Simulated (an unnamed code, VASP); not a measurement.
## One calculation of AlN, two programs

File INCAR:

```
PREC     = Accurate       # precision mode
ENCUT    = 1330           # plane-wave cutoff, eV
EDIFF    = 1E-7           # SCF threshold, eV
ISMEAR   = 0              # smearing method
SIGMA    = 0.1            # smearing width, eV
LREAL    = F              # projectors in reciprocal space
LASPH    = T              # aspherical terms in the spheres
NELM     = 120            # most SCF steps
ALGO     = Normal         # electronic algorithm
ISIF     = 3              # what is computed and relaxed
LWAVE    = F              # write WAVECAR
LCHARG   = F              # write CHGCAR
GGA      = PE             # functional
IBRION   = 2              # ionic algorithm
NSW      = 90             # ionic steps
EDIFFG   = -0.04          # ionic threshold
GGA_COMPAT= F            
NELMIN   = 4
```

The input KPOINTS:

```
regular mesh
0
Gamma
  6 6 6
```

The input POSCAR:

```
AlN
1.0
    3.4191246600      0.0000000000      0.0000000000
   -1.7095623300      2.9610488100      0.0000000000
    0.0000000000      0.0000000000      3.0555496700
Al N
1 1
Direct
    0.0000000000      0.0000000000      0.5000000000
    0.0000000000      0.0000000000      0.0000000000
```

Input for the unnamed code:

```yaml
crystal:
  lattice:
    - [3.41912466, 0.0, 0.0]
    - [-1.70956233, 2.96104881, 0.0]
    - [0.0, 0.0, 3.05554967]
  atoms:
    - { symbol: Al, position: [0.0, 0.0, 0.5] }
    - { symbol: "N", position: [0.0, 0.0, 0.0] }
basis:
  ecutwfc: 420
kpoints:
  mp_grid: { grid: [6, 6, 6] }
hamiltonian:
  xc: pbe
scf:
  occupations: { method: gaussian, width: 0.1 }
  lower_state_search: "off"
output:
  forces: true
  stress: true
  eigenvalues: true
relax:
  adjacent_minimum: "off"
  f_tol: 0.04
  max_steps: 70
  cell: { stress_tol: 0.4 }
```

Alike in both runs: task relaxation of cell and atoms; functional PBE; k mesh 6 × 6 × 6; occupations gaussian, width 0.1 eV; no spin polarisation.

|  | VASP | unnamed code |
| --- | --- | --- |
| version | VASP 6.6.1 | unnamed code |
| potentials or method | VASP PAW PBE potentials, release 64 (Al, N_h), cutoff 1330 eV | scalar-relativistic, plane waves, PAW |
| valence electrons in the cell | 8 | 8 |

|  | VASP | unnamed code | unnamed code less VASP |
| --- | --- | --- | --- |
| gap on the k mesh at the Fermi level, each at its own relaxed structure (eV) | 0.79 | 0.86 | +0.074 |
| relaxed volume (Å³/atom) | 29.20 | 29.88 | +0.685 |
| relaxed length of the cell vector where the two differ most in proportion (Å) | 4.470 | 4.522 | +0.0525 |

Noted on VASP's run: the volume moved by over 15 %.

Time and hardware:

|  | unnamed code | VASP |
| --- | --- | --- |
| wall time | 24 s | not given |
| run on | 1 thread | 1 core |
| processor | Intel Xeon at 2.7 GHz | Intel Xeon Platinum 8259CL (Skylake/Cascade Lake) |
| launch command | `dft run input.yaml --threads 1 --pin off --max-ram 2560MiB --backend cpu --events-out ev --progress --plain --runs-dir out` | `mpirun -np 1 vasp_std > vasp.out` |

Each run was timed once on a shared host, so it is rough. The unnamed code's time covers its whole relaxation, of 14 steps. The unnamed code was a development build.
